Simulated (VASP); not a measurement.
A run of VASP 6.6.1 is set up as follows.

File INCAR:

```
SYSTEM = Al36N
ALGO = Normal ; EDIFF = 1E-6
ENCUT = 520 ; GGA = PE
GGA_COMPAT = .False. ; ISIF = 2
ISMEAR = 1 ; LASPH = .True.
LCHARG = .False. ; LREAL = Auto
LWAVE = .False. ; NBANDS = 80
NELM = 120 ; PREC = Accurate
SIGMA = 0.1
```

Contents of KPOINTS:

```
k-points
0
Gamma
  1 1 1
  0 0 0
```

File POSCAR:

```
Al36N
1.0
    0.0000000000      6.0583944000      6.0583944000
    6.0583944000      0.0000000000      6.0583944000
    8.0778592000      8.0778592000      0.0000000000
Al N
36 1
Direct
    0.0049358787     -0.0012183921     -0.0042107072
    0.0015518963      0.0082828876      0.2416847028
   -0.0001601084     -0.0013061216      0.4978002092
   -0.0011492319     -0.0018060066      0.7557999402
    0.0012750078      0.3413505895     -0.0069796339
    0.0074526346      0.3318984977      0.2449571045
    0.0024992595      0.3255102540      0.5001940985
   -0.0021613812      0.3303130116      0.7554233552
    0.0062872269      0.6715129837     -0.0064360493
   -0.0023377481      0.6663293496      0.2444036162
   -0.0335690426      0.6549179928      0.5177850216
    0.0049701287      0.6683478712      0.7540531283
    0.3419368835      0.0024041848     -0.0029326458
    0.3490530428      0.0084583467      0.2394655505
    0.3349139006      0.0057854437      0.4947459966
    0.3369521469     -0.0024047626      0.7538232407
    0.3467341116      0.3396016938     -0.0074649729
    0.3385742764      0.3326661103      0.2486210084
    0.3268722485      0.3477335513      0.4967093262
    0.3331436296      0.3324596200      0.7547201986
    0.3317635610      0.6683504296     -0.0012548498
    0.3497264061      0.6787743135      0.2246474536
    0.3344074133      0.6748515745      0.5008083082
    0.3338490970      0.6632243190      0.7557478224
    0.6726603174      0.0080688870     -0.0059143764
    0.6720541337      0.0053477865      0.2462773800
    0.6655949141      0.0019722222      0.5015599306
    0.6616569895     -0.0005602144      0.7564728288
    0.6745549613      0.3382156830     -0.0044698724
    0.6746255245      0.3350781356      0.2451393929
    0.6635573280      0.3296058111      0.5030512292
    0.6687372483      0.3346972591      0.7512088104
    0.6762861130      0.6681268555     -0.0051664679
    0.6672725863      0.6754881293      0.2456604468
    0.6651778894      0.6685477591      0.4927856381
    0.6639443942      0.6646860099      0.7592672573
    0.2072620924      0.6675720055      0.4114130264
```

Potentials or basis: VASP PAW PBE potentials, release 64 (Al, N).

Launch:

```sh
$ cat potpaw_PBE.64/Al/POTCAR potpaw_PBE.64/N/POTCAR > POTCAR
$ mpirun -np 1 vasp_gam > vasp.out
```

Question: What does it give for the band gap on the k mesh?

Answer: Zero (an odd number of electrons rules out a gap without spin polarisation).

Question: What does it give for the pressure?

Answer: 1.3 GPa.

Forces in eV/Å, atoms in the order of the input:
```
Al   0.043 -0.060  0.010
Al   0.034 -0.047 -0.068
Al   0.185 -0.010  0.051
Al   0.032 -0.005 -0.027
Al  -0.022 -0.091 -0.020
Al   0.051 -0.108  0.021
Al   0.115  0.000 -0.015
Al  -0.006 -0.074 -0.035
Al   0.022 -0.024 -0.048
Al   0.075 -0.018  0.085
Al   0.142 -0.170  0.072
Al   0.057  0.024 -0.043
Al  -0.010  0.000 -0.034
Al  -0.004  0.014 -0.061
Al   0.088 -0.021  0.053
Al  -0.031 -0.027  0.000
Al   0.006 -0.019 -0.004
Al  -0.024 -0.055 -0.015
Al   0.131 -0.246  0.158
Al   0.061 -0.084  0.033
Al   0.005  0.017 -0.037
Al  -0.162 -0.193  0.150
Al   0.184  0.175  0.173
Al   0.031 -0.018 -0.023
Al   0.012 -0.038 -0.074
Al  -0.024 -0.048  0.061
Al  -0.023 -0.022  0.087
Al   0.019 -0.032 -0.020
Al  -0.039 -0.069  0.058
Al  -0.024 -0.010 -0.016
Al   0.030 -0.030  0.004
Al   0.011 -0.045 -0.025
Al  -0.001 -0.039  0.008
Al  -0.021  0.027  0.064
Al  -0.052  0.002  0.053
Al   0.050 -0.007 -0.030
N   -0.940  1.352 -0.547
```

Caveat: the k points lie up to 0.90 Å⁻¹ apart, too coarse for converged energies and pressures of a metal.

The PBE single point behind this (37 atoms in its input) took 2.4 min (wall time) on one MPI rank of Intel Xeon 8481C. The host was shared with other jobs.
